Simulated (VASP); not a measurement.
# PaTe (P-6m2) in VASP: notebook

PaTe is run at these levels: PBE; tasks: single point, relaxation of shape and atoms at fixed volume.

All numbers are computed with VASP 6.6.1; they aren't measurements. Logs are shortened: lines on timing, memory, paths and dates and some standing lists are left out, and cuts for length are marked.

### 1 The cell of the first run

The structure is hexagonal, space group P-6m2 (No. 187). The conventional cell has a = 4.255 Å, b = 4.255 Å, c = 4.152 Å, α = 90.00°, β = 90.00°, γ = 120.00°. Pa (site symmetry -6m2) has 6 Te at 3.22 Å and 8 Pa at 4.15 to 4.25 Å within 4.3 Å. Te (site symmetry -6m2) has 6 Pa at 3.22 Å and 8 Te at 4.15 to 4.25 Å within 4.3 Å.

### 2 Single point, PBE, collinear spin

File INCAR:

```
SYSTEM = PaTe
  PREC = Accurate
  ENCUT = 520
  EDIFF = 1E-6
  ISMEAR = 0
  SIGMA = 0.05
  LREAL = .FALSE.
  LASPH = .TRUE.
  NELM = 150
  ALGO = Normal
  ISIF = 2
  LWAVE = .FALSE.
  LCHARG = .TRUE.
  ISPIN = 2
  MAGMOM = 2 0
  LORBIT = 11
  LMAXMIX = 6
  GGA = PE
  LELF = .TRUE.
  LVHAR = .TRUE.
  NBANDS = 20
```

File KPOINTS:

```
regular mesh
0
G
  6 6 6
  0 0 0
```

File POSCAR:

```
PaTe
1.0
    4.2548141943      0.0000000000      0.0000000000
   -2.1274070972      3.6847771807      0.0000000000
    0.0000000000      0.0000000000      4.1524878526
Pa Te
1 1
Direct
    0.0000000000      0.0000000000      0.0000000000
    0.6666666667      0.3333333333      0.5000000000
```

Potentials or basis: VASP PAW PBE potentials, release 64 (Pa, Te).

Launch:

```
$ cat potpaw_PBE.64/Pa/POTCAR potpaw_PBE.64/Te/POTCAR > POTCAR
$ mpirun -np 1 vasp_std > vasp.out
```

OUTCAR:

```text
SYSTEM = PaTe
   PREC = Accurate
   ENCUT = 520
   EDIFF = 1E-6
   ISMEAR = 0
   LREAL = .FALSE.
   LASPH = .TRUE.
   NELM = 150
   ISIF = 2
   ISPIN = 2
   LORBIT = 11
   GGA = PE

 ion  position               nearest neighbor table
   1  0.000  0.000  0.000-   2 3.22   2 3.22   2 3.22   2 3.22   2 3.22   2 3.22
   2  0.667  0.333  0.500-   1 3.22   1 3.22   1 3.22   1 3.22   1 3.22   1 3.22

  LATTYP: Found a hexagonal cell.
 ALAT       =     4.2548141943
 C/A-ratio  =     0.9759504559

  Lattice vectors:

 A1 = (   4.2548141943,   0.0000000000,   0.0000000000)
 A2 = (  -2.1274070972,   3.6847771807,   0.0000000000)
 A3 = (   0.0000000000,   0.0000000000,   4.1524878526)

Analysis of symmetry for initial positions (statically):
=====================================================================
 Subroutine PRICEL returns:
 Original cell was already a primitive cell.

 Routine SETGRP: Setting up the symmetry group for a
 hexagonal supercell.

 Subroutine GETGRP returns: Found 12 space group operations
 (whereof 12 operations were pure point group operations)
 out of a pool of 24 trial point group operations.

The static configuration has the point symmetry D_3h.

Analysis of symmetry for dynamics (positions and initial velocities):
=====================================================================
 Subroutine PRICEL returns:
 Original cell was already a primitive cell.

 Routine SETGRP: Setting up the symmetry group for a
 hexagonal supercell.

 Subroutine GETGRP returns: Found 12 space group operations
 (whereof 12 operations were pure point group operations)
 out of a pool of 24 trial point group operations.

The dynamic configuration has the point symmetry D_3h.

Analysis of structural, dynamic, and magnetic symmetry:
=====================================================================
 Subroutine PRICEL returns:
 Original cell was already a primitive cell.

 Routine SETGRP: Setting up the symmetry group for a
 hexagonal supercell.

 Subroutine GETGRP returns: Found 12 space group operations
 (whereof 12 operations were pure point group operations)
 out of a pool of 24 trial point group operations.

The overall configuration has the point symmetry D_3h.

 Subroutine INISYM returns: Found 12 space group operations
 (whereof 12 operations are pure point group operations),
[... 115 lines left out ...]
     AMIX     =   0.40;   BMIX     =  1.00
     AMIX_MAG =   1.60;   BMIX_MAG =  1.00
  volume/ion in A,a.u.               =      32.55       219.67
  Fermi-wavevector in a.u.,A,eV,Ry     =   1.085907  2.052067 16.043908  1.179194
  Thomas-Fermi vector in A             =   2.222031
   LORBIT       =     11    0 simple, 1 ext, 2 COOP (PROOUT), +10 PAW based schemes
   GGA     = PE    functional components
   LHFCALC =     F    Hartree Fock is set to
   AEXX    =    0.0000 exact exchange contribution
   IVDW    =     0    specifies the selected vdW correction
   LEPSILON=     F    determine dielectric tensor
   LRPA    =     F    only Hartree local field effects (RPA)
 spin polarized calculation
 Gauss-broadening in eV      SIGMA  =   0.05
  energy-cutoff  :      520.00
  volume of cell :       65.10
 maximum number of plane-waves:      1770
 NGX is ok and might be reduce to    32
   NGX = 15   NGY = 15   NGZ = 15

 number of electron      19.0000001 magnetization       1.5807457

 Free energy of the ion-electron system (eV)
  ---------------------------------------------------
  ext. energy  EPLUGINS =         0.00000000
  ---------------------------------------------------
  free energy    TOTEN  =       -13.44895209 eV

  energy without entropy =      -13.43723694  energy(sigma->0) =      -13.44309452

 E-fermi :   8.5497     XC(G=0): -10.0504

 val. band max:        8.5494156078   @ k =   0.3333   0.0000   0.3333
 cond. band min:       8.5564122796   @ k =   0.3333   0.1667   0.5000
 fundamental gap:      0.0069966717
 Fermi energy:         8.5496555549

 spin component 1

 k-point     1 :       0.0000    0.0000    0.0000
  band No.  band energies     occupation
      1     -34.2571      1.00000
      2     -10.6136      1.00000
      3     -10.5297      1.00000
      4     -10.5297      1.00000
      5      -3.9897      1.00000
      6       5.6859      1.00000
[... 541 lines left out ...]
     19      12.1811      0.00000
     20      13.2895      0.00000

 [... further k-points ...]

 spin component 2

 k-point     1 :       0.0000    0.0000    0.0000
  band No.  band energies     occupation
      1     -33.5449      1.00000
      2     -10.1004      1.00000
      3      -9.9717      1.00000
      4      -9.9717      1.00000
      5      -3.9580      1.00000
      6       5.8492      1.00000
[... 541 lines left out ...]
     19      12.6736      0.00000
     20      13.5088      0.00000

 [... further k-points ...]

------------------------ aborting loop because EDIFF is reached ----------------------------------------

  FORCE on cell =-STRESS in cart. coord.  units (eV):
  Direction    XX          YY          ZZ          XY          YZ          ZX
  --------------------------------------------------------------------------------------
  -------------------------------------------------------------------------------------
  Total       -2.6244948     -2.6244948     -1.7185547      0.0000000      0.0000000      0.0000000
  in kB      -64.5886342    -64.5886342    -42.2935122      0.0000000      0.0000000      0.0000000
  external PRESSURE =     -57.1569269 kB  Pullay stress =       0.0000000 kB

 VOLUME and BASIS-vectors are now :
 -----------------------------------------------------------------------------
  energy-cutoff  :      520.00
  volume of cell :       65.10
      direct lattice vectors                 reciprocal lattice vectors
     4.254814194  0.000000000  0.000000000     0.235027889  0.135693415  0.000000000
    -2.127407097  3.684777181  0.000000000     0.000000000  0.271386830  0.000000000
     0.000000000  0.000000000  4.152487853     0.000000000  0.000000000  0.240819488

 POSITION                                       TOTAL-FORCE (eV/Angst)
 -----------------------------------------------------------------------------------
      0.00000      0.00000      0.00000         0.000000      0.000000      0.000000
      2.12741      1.22826      2.07624        -0.000000     -0.000000      0.000000
 -----------------------------------------------------------------------------------
    total drift:                               -0.000000      0.000000      0.000000

  FREE ENERGIE OF THE ION-ELECTRON SYSTEM (eV)
  ---------------------------------------------------
  free  energy   TOTEN  =       -13.4489520912 eV

  energy  without entropy=      -13.4372369440  energy(sigma->0) =      -13.44309452

 total charge

# of ion       s       p       d       f       tot
--------------------------------------------------
    1        2.118   5.823   1.030   1.427  10.397
    2        1.338   2.061   0.052   0.000   3.452
--------------------------------------------------
tot          3.456   7.884   1.082   1.427  13.849

 magnetization (x)

# of ion       s       p       d       f       tot
--------------------------------------------------
    1        0.024   0.032   0.117   1.096   1.268
    2       -0.003  -0.038   0.011   0.000  -0.030
--------------------------------------------------
tot          0.021  -0.006   0.128   1.096   1.238
```

Wall time 52 s (1 thread of AMD EPYC 9R45 (Zen 5), shared host); peak memory 0.22 GiB.

Results:

- Free energy: -13.4490 eV
- Pressure: -5.7 GPa
- Net moment: 1.58 μB per cell
- Site moments: Pa +1.27; Te -0.03 μB
- Valence electrons inside the program's atomic spheres: Pa 10.40; Te 3.45

Stress tensor (GPa, compression positive):
```
-6.46  0.00  0.00
 0.00 -6.46  0.00
 0.00  0.00 -4.23
```

Caveat: the cell stands under tension; spin-orbit coupling is left out, which moves the levels of the heavy elements.

(Continued in part 2 of 2.)
